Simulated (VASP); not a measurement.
Wanted: the native input for a VASP 6.6.1 run.

| Property | Result |
| --- | --- |
| Task | single point |
| Functional | PBE |
| Potentials or basis | VASP PAW PBE potentials, release 64 (Sm_3, F), 4f in core |
| Cutoff | 600 eV |
| k mesh | 6 × 6 × 6 |
| Occupations | gaussian, width 0.1 eV |
| Spin | no spin polarisation |
| Dipole correction | no |
| Further INCAR settings | ALGO = Normal; EDIFF = 1e-06; NBANDS = 16 |

The structure of SmF lies in POSCAR:

```
SmF
1.0
    0.0000000000      2.6963117900      2.6963117900
    2.6963117900      0.0000000000      2.6963117900
    2.6963117900      2.6963117900      0.0000000000
Sm F
1 1
Direct
    0.0000000000      0.0000000000      0.0000000000
    0.5000000000      0.5000000000      0.5000000000
```

The cell was generated, and may not be a known phase.

These files were run (other wordings do the same):

INCAR

```
  PREC = Accurate
  ENCUT = 600
  EDIFF = 1E-6
  ISMEAR = 0
  SIGMA = 0.1
  LREAL = False
  LASPH = True
  NELM = 200
  ALGO = Normal
  ISIF = 2
  LWAVE = False
  LCHARG = True
  GGA = PE
  LELF = True
  LVHAR = True
  NBANDS = 16
  GGA_COMPAT = False
  LMAXMIX = 6
```

KPOINTS

```
regular mesh
0
Gamma
  6 6 6
```

Potentials or basis: VASP PAW PBE potentials, release 64 (Sm_3, F), 4f in core.

Command:

```bash
$ cat potpaw_PBE.64/Sm_3/POTCAR potpaw_PBE.64/F/POTCAR > POTCAR
$ mpirun -np 1 vasp_std > vasp.out
```

Results of the run:

* Pressure: -3.9 GPa
* Band gap on the k mesh: zero (bands 9 and 10 overlap by 0.31 eV)

Caveat: the cell stands under tension; spin-orbit coupling is left out, which moves the levels of the heavy elements; the 4f electrons are frozen in the core, so they carry no moment and show no levels; the run has no spin polarisation.

Run time: 11 s on 1 thread of Intel(R) Xeon(R) Platinum 8259CL CPU @ 2.50GHz (Skylake/Cascade Lake), with other jobs on the host, peak memory 0.17 GiB.
